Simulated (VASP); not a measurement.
Wanted: the native input for a VASP 6.6.1 run.

* Task: single point
* Functional: PBEsol
* Potentials or basis: VASP PAW PBE potentials, release 64 (Y_sv, Sb)
* Cutoff: 520 eV
* k mesh: 14 × 14 × 6
* Occupations: gaussian, width 0.1 eV
* Spin: no spin polarisation
* Dipole correction: no
* Further INCAR settings: ALGO = Normal; EDIFF = 1e-06; NBANDS = 18

The structure of YSb2 lies in POSCAR:

```
YSb2
1.0
    1.8498878580     -3.3467500617      0.0000000000
    1.8498878580      3.3467500617      0.0000000000
    0.0000000000      0.0000000000      7.1322889850
Y Sb
1 2
Direct
    0.0000000000      0.0000000000      0.0000000000
    0.5000000000      0.0000000000      0.6639884907
    0.0000000000      0.5000000000      0.3360115093
```

This cell differs from its parent crystal: strained.

These files were run (other wordings do the same):

INCAR

```
ALGO = Normal
EDIFF = 1E-6
ENCUT = 520
GGA = PS
ISIF = 2
ISMEAR = 0
LASPH = True
LCHARG = False
LREAL = False
LWAVE = False
NBANDS = 18
NELM = 100
PREC = Accurate
SIGMA = 0.1
```

KPOINTS

```
k-points
0
Gamma
  14 14 6
```

Potentials or basis: VASP PAW PBE potentials, release 64 (Y_sv, Sb).

Command:

```bash
$ cat potpaw_PBE.64/Y_sv/POTCAR potpaw_PBE.64/Sb/POTCAR > POTCAR
$ mpirun -np 1 vasp_std > vasp.out
```

It gave:

```json
{
 "Pressure": "-2.7 GPa",
 "Largest force": "0.478 eV/Å",
 "Band gap on the k mesh": "zero (an odd number of electrons rules out a gap without spin polarisation)"
}
```

Caveat: the cell differs from its parent crystal (strained); the PAW data sets were made with another functional, which shifts forces and pressure a little; spin-orbit coupling is left out, which moves the levels of the heavy elements; an odd number of electrons without spin polarisation forces a metal; a magnetic or distorted state may lie lower.

Wall time 4.2 min on 1 thread of Intel(R) Xeon(R) Platinum 8124M CPU @ 3.00GHz (Skylake/Cascade Lake), with other jobs on the host, peak memory 0.51 GiB.
